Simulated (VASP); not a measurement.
A run of VASP 6.6.1:

Contents of INCAR:

```
  PREC = Accurate
  ENCUT = 1340
  EDIFF = 1E-6
  ISMEAR = 0
  SIGMA = 0.05
  LREAL = F
  LASPH = T
  NELM = 120
  ALGO = Normal
  ISIF = 2
  LWAVE = F
  LCHARG = T
  GGA = PS
  LELF = T
  LVHAR = T
  NBANDS = 26
  GGA_COMPAT = F
```

The input KPOINTS:

```
regular mesh
0
Gamma
  9 9 6
```

The input POSCAR:

```
ZnO
1.0
    3.1501585339      0.0000000000      0.0000000000
   -1.5750792669      2.7281173164      0.0000000000
    0.0000000000      0.0000000000      5.0849839303
Zn O
2 2
Direct
    0.3333333333      0.6666666667      0.0015754465
    0.6666666667      0.3333333333      0.5015754465
    0.3333333333      0.6666666667      0.3805245535
    0.6666666667      0.3333333333      0.8805245535
```

Potentials or basis: VASP PAW PBE potentials, release 64 (Zn, O_h).

Launch:

```bash
$ cat potpaw_PBE.64/Zn/POTCAR potpaw_PBE.64/O_h/POTCAR > POTCAR
$ mpirun -np 1 vasp_std > vasp.out
```

Hardware: 1 thread of Intel(R) Xeon(R) Platinum 8488C (Sapphire Rapids), on a shared host.

Question: How long does it take, and how much memory?

Answer: Wall time 3.6 min on 1 thread of Intel(R) Xeon(R) Platinum 8488C (Sapphire Rapids), on a shared host, peak memory 0.42 GiB. Counts: scf iterations 13, k points 48.
